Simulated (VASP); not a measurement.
# FeOsC4N4: single point with PBE

The system is FeOsC4N4.

```
CELL_PARAMETERS angstrom
5.61508 0.00000 0.00000
0.00000 5.61508 0.00000
0.00000 0.00000 5.61508
ATOMIC_POSITIONS crystal
Fe 0.00000 0.00000 0.00000
Os 0.50000 0.50000 0.50000
C 0.18292 0.18292 0.18292
C 0.18292 0.81708 0.81708
C 0.81708 0.18292 0.81708
C 0.81708 0.81708 0.18292
N 0.30739 0.30739 0.30739
N 0.30739 0.69261 0.69261
N 0.69261 0.30739 0.69261
N 0.69261 0.69261 0.30739
```

- Program: VASP 6.6.1
- Task: single point
- Functional: PBE
- Potentials or basis: VASP PAW PBE potentials, release 64 (Fe, Os, C, N)
- Cutoff: 520 eV
- k mesh: 8 × 8 × 8
- Occupations: gaussian, width 0.1 eV
- Spin: no spin polarisation

```
Pressure               : 0.8 GPa
Largest force          : 0.103 eV/Å
Band gap on the k mesh : zero (bands 26 and 27 overlap by 0.52 eV)
```

Forces on the atoms (eV/Å):
```
Fe   0.000  0.000  0.000
Os   0.000  0.000  0.000
C   -0.032 -0.032 -0.032
C   -0.032  0.032  0.032
C    0.032 -0.032  0.032
C    0.032  0.032 -0.032
N   -0.059 -0.059 -0.059
N   -0.059  0.059  0.059
N    0.059 -0.059  0.059
N    0.059  0.059 -0.059
```

Levels at points of the mesh, in eV from the Fermi level:
| k point | band 24 | band 25 | band 26 | band 27 | band 28 | band 29 |
| --- | --- | --- | --- | --- | --- | --- |
| (0.00, 0.00, 0.00) | -0.93 | -0.93 | -0.30 | -0.30 | 0.84 | 0.84 |
| (0.50, 0.00, 0.00) | -1.24 | -0.84 | -0.84 | 0.63 | 0.83 | 1.11 |
| (0.50, 0.50, 0.00) | -1.16 | -0.61 | -0.61 | 0.62 | 0.79 | 0.95 |
| (0.50, 0.50, 0.50) | -0.59 | -0.59 | -0.17 | -0.17 | 0.79 | 0.79 |

Run time: 4.3 min on 1 thread of Intel(R) Xeon(R) 6975P-C (Granite Rapids), with other jobs on the host, peak memory 0.4 GiB.

Caveat: spin-orbit coupling is left out, which moves the levels of the heavy elements; the run has no spin polarisation. With open d or f shells a metallic result of PBE can be an artefact of self-interaction; +U or a hybrid may open a gap.
